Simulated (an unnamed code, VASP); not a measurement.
# BaTiO3: VASP beside the unnamed code

```xyz
10
Lattice="-7.9205 0.0000 0.0000 0.0000 -2.8212 2.8312 0.0000 2.8212 2.8312" Properties=species:S:1:pos:R:3 pbc="T T T"
Ba    0.0000    0.0000    0.0000
Ba   -3.9602    0.0000    0.0000
Ti   -1.9801    0.0000    2.9274
Ti   -5.9404    0.0000    2.9274
O     0.0000    0.0000    2.7689
O    -3.9602    0.0000    2.7689
O    -1.9801   -1.3762    4.2379
O    -5.9404   -1.3762    4.2379
O    -1.9801    1.3762    4.2379
O    -5.9404    1.3762    4.2379
```

Alike in both runs: task single point; functional r2SCAN; k mesh 4 × 7 × 7; no spin polarisation.

```csv
,VASP,unnamed code
version,VASP 6.6.1,unnamed code
potentials or method,"VASP PAW PBE potentials, release 64 (Ba_sv, Ti_sv, O)",PAW plane waves
plane-wave cutoff (eV),520,500
occupations,"fermi-dirac, width 0.1 eV",fermi-dirac
valence electrons in the cell,80,80
```

The unnamed code gave:

| Quantity | Value |
| --- | --- |
| pressure (GPa) | 2.5 |
| traceless stress, the component that is largest in VASP (GPa) | -0.34 |
| rms of the force components (eV/Å) | 0.133 |

**Question.** Which values does VASP return?

**Answer.** Pressure (GPa): 4.6; traceless stress, the component that is largest in VASP (GPa): -0.34; rms of the force components (eV/Å): 0.127.

VASP's potentials were made for PBE, not for r2SCAN. Atom by atom the forces differ by 0.042 eV/Å (rms over components).

Spin-orbit coupling is off throughout.
